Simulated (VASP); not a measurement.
# Mo2H5: single point with PBE

The system is Mo2H5.

```
CELL_PARAMETERS angstrom
3.61891 0.00000 0.00000
0.00000 3.61891 0.00000
0.00000 0.00000 8.12161
ATOMIC_POSITIONS crystal
H 0.00000 0.00000 0.04574
H 0.00000 0.00000 0.57584
H 0.00000 0.00000 0.95314
H 0.00000 0.50000 0.67918
H 0.50000 0.00000 0.67918
Mo 0.00000 0.50000 0.47458
Mo 0.50000 0.00000 0.47458
```

The cell was generated, and may not be a known phase.

```yaml
Program: VASP 6.6.1
Task: single point
Functional: PBE
Potentials_or_basis: VASP PAW PBE potentials, release 64 (H, Mo_sv)
Cutoff: 520 eV
k_mesh: 10 × 10 × 6
Occupations: gaussian, width 0.1 eV
Spin: no spin polarisation
Dipole_correction: no
Further_INCAR_settings: ALGO = Normal; EDIFF = 1e-07; NBANDS = 26
```

The pressure is 0.1 GPa. The largest force is 0.012 eV/Å. The band gap on the k mesh is zero (an odd number of electrons rules out a gap without spin polarisation).

Forces in eV/Å, atoms in the order of the input:
```
H    0.000  0.000 -0.009
H    0.000  0.000  0.005
H    0.000  0.000  0.010
H    0.000  0.000  0.010
H    0.000  0.000  0.010
Mo   0.000  0.000 -0.012
Mo   0.000  0.000 -0.012
```

Stress tensor (GPa, compression positive):
```
 0.10  0.00  0.00
 0.00  0.10  0.00
 0.00  0.00 -0.04
```

Levels at points of the mesh, in eV from the Fermi level:
| k point | band 13 | band 14 | band 15 | band 16 | band 17 | band 18 | band 19 | band 20 |
| --- | --- | --- | --- | --- | --- | --- | --- | --- |
| (0.00, 0.00, 0.00) | -3.53 | -1.14 | -1.14 | -1.08 | 0.03 | 2.85 | 2.85 | 4.48 |
| (0.50, 0.00, 0.00) | -1.48 | -1.02 | -0.55 | -0.09 | 0.01 | 0.41 | 0.73 | 1.50 |
| (0.50, 0.50, 0.00) | -2.53 | -2.53 | -2.36 | -0.41 | 1.27 | 1.27 | 2.83 | 3.34 |
| (0.00, 0.00, 0.50) | -3.53 | -1.14 | -1.14 | -1.08 | 0.21 | 2.85 | 2.85 | 4.38 |
| (0.50, 0.00, 0.50) | -1.48 | -1.03 | -0.55 | -0.09 | 0.01 | 0.41 | 0.73 | 1.50 |
| (0.50, 0.50, 0.50) | -2.53 | -2.53 | -2.36 | -0.43 | 1.27 | 1.27 | 2.85 | 3.34 |

Wall time 6.1 min on 1 thread of Intel Xeon 8259CL (shared host), peak memory 0.3 GiB.

Caveat: an odd number of electrons without spin polarisation forces a metal; a magnetic or distorted state may lie lower.
